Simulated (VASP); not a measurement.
Input of a VASP 6.6.1 run:

File INCAR:

```
SYSTEM = Zn
  ALGO = Normal
  EDIFF = 1E-6
  ENCUT = 500
  GGA = PE
  GGA_COMPAT = .False.
  ISIF = 2
  ISMEAR = 0
  LASPH = .True.
  LCHARG = .False.
  LREAL = .False.
  LWAVE = .False.
  NBANDS = 19
  NELM = 120
  PREC = Accurate
  SIGMA = 0.02
```

KPOINTS

```
k-points
0
Gamma
  11 11 5
  0 0 0
```

The input POSCAR:

```
Zn
1.0
    2.7525267486      0.0000000000      0.0000000000
   -1.3762633743      2.3837580889      0.0000000000
    0.0000000000      0.0000000000      4.5513531577
Zn
2
Direct
    0.3333333333      0.6666666667      0.2500000000
    0.6666666667      0.3333333333      0.7500000000
```

Potentials or basis: VASP PAW PBE potentials, release 64 (Zn).

Command:

```bash
$ cat potpaw_PBE.64/Zn/POTCAR > POTCAR
$ mpirun -np 1 vasp_std > vasp.out
```

**Question.** What does it give for the pressure?

**Answer.** 0.4 GPa.

**Question.** Estimate the band gap on the k mesh.

**Answer.** Zero (bands 12 and 13 overlap by 3.05 eV).

Stress tensor (GPa, compression positive):
```
0.38 0.00 0.00
0.00 0.38 0.00
0.00 0.00 0.28
```

A run of the PBE single point behind this (2 atoms in its input) took 12 s of wall time on one MPI rank of Intel Xeon 8481C. The host was shared with other jobs, which can slow a run.
